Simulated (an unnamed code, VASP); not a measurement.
**One calculation of CaO, two programs**

File POSCAR:

```
CaO
1.0
    0.0000000000      2.4980046258      2.4980046258
    2.4980046258      0.0000000000      2.4980046258
    2.4980046258      2.4980046258      0.0000000000
Ca O
1 1
Direct
    0.0000000000      0.0000000000      0.0000000000
    0.5000000000      0.5000000000      0.5000000000
```

The input INCAR.step1:

```
ALGO = Normal ; EDIFF = 1E-5
ENCUT = 520 ; GGA = PE
ISIF = 2 ; ISMEAR = 0
LASPH = True ; LCHARG = False
LREAL = False ; LWAVE = True
NBANDS = 15 ; NELM = 80
PREC = Accurate ; SIGMA = 0.01
```

Contents of INCAR.step2:

```
ALGO = Normal ; EDIFF = 1E-6
ENCUT = 520 ; GGA = PE
HFSCREEN = 0.2079 ; ISIF = 2
ISMEAR = 0 ; ISTART = 1
LASPH = True ; LCHARG = False
LHFCALC = True ; LREAL = False
LWAVE = False ; NBANDS = 15
NELM = 80 ; PREC = Accurate
PRECFOCK = Normal ; SIGMA = 0.01
```

File KPOINTS:

```
k-points
0
Gamma
  6 6 6
```

Input for the unnamed code:

```yaml
crystal:
  lattice:
    - [0.0, 2.4980046258, 2.4980046258]
    - [2.4980046258, 0.0, 2.4980046258]
    - [2.4980046258, 2.4980046258, 0.0]
  atoms:
    - { symbol: Ca, position: [0.0, 0.0, 0.0] }
    - { symbol: O, position: [0.5, 0.5, 0.5] }
kpoints:
  mp_grid: { grid: [6, 6, 6] }
  band_path:
    path:
      - [0.0, 0.0, 0.0]
      - [0.5, 0.0, 0.5]
      - [0.625, 0.25, 0.625]
      - [0.375, 0.375, 0.75]
      - [0.5, 0.5, 0.5]
      - [0.5, 0.25, 0.75]
      - [0.0, 0.5, 0.5]
    npoints: 1
hamiltonian:
  xc: hse06
scf:
  occupations: { method: fixed }
  n_extra_bands: 4
output:
  forces: true
  stress: true
  eigenvalues: true
```

Change from the starting cell: hydrostatic strain +4.2%.

Alike in both runs: task single point; functional HSE06; k mesh 6 × 6 × 6; no spin polarisation.

```csv
,VASP,unnamed code
version,VASP 6.6.1,unnamed code
potentials or method,"VASP PAW PBE potentials, release 64 (Ca_sv, O)","plane waves, PAW"
plane-wave cutoff (eV),520,420
occupations,"gaussian, width 0.01 eV",fixed
valence electrons in the cell,16,16
```

The unnamed code gave:

| Quantity | Value |
| --- | --- |
| gap on the k mesh at the Fermi level (eV) | 5.28 |
| pressure (GPa) | -10.7 |

Which values does VASP return?

gap on the k mesh at the Fermi level (eV): 5.26; pressure (GPa): -10.3.

The unnamed code's warnings: stress exchange threshold loose, stress scf threshold loose.

How long it took:

|  | unnamed code | VASP |
| --- | --- | --- |
| wall time | 12 s | not given |
| run on | 4 threads | 1 core |
| processor | Arm Neoverse V1 | Intel Xeon Platinum 8488C (Sapphire Rapids) |
| launch command | `dft run input.yaml --threads 4 --pin off --max-ram 5529MiB --backend cpu --events-out ev --progress --plain --runs-dir out` | `mpirun -np 1 vasp_std > vasp.out` |

Each time is that of a single run on a shared host, so it is rough. A time includes anything else that the run computed. The unnamed code was a development build.
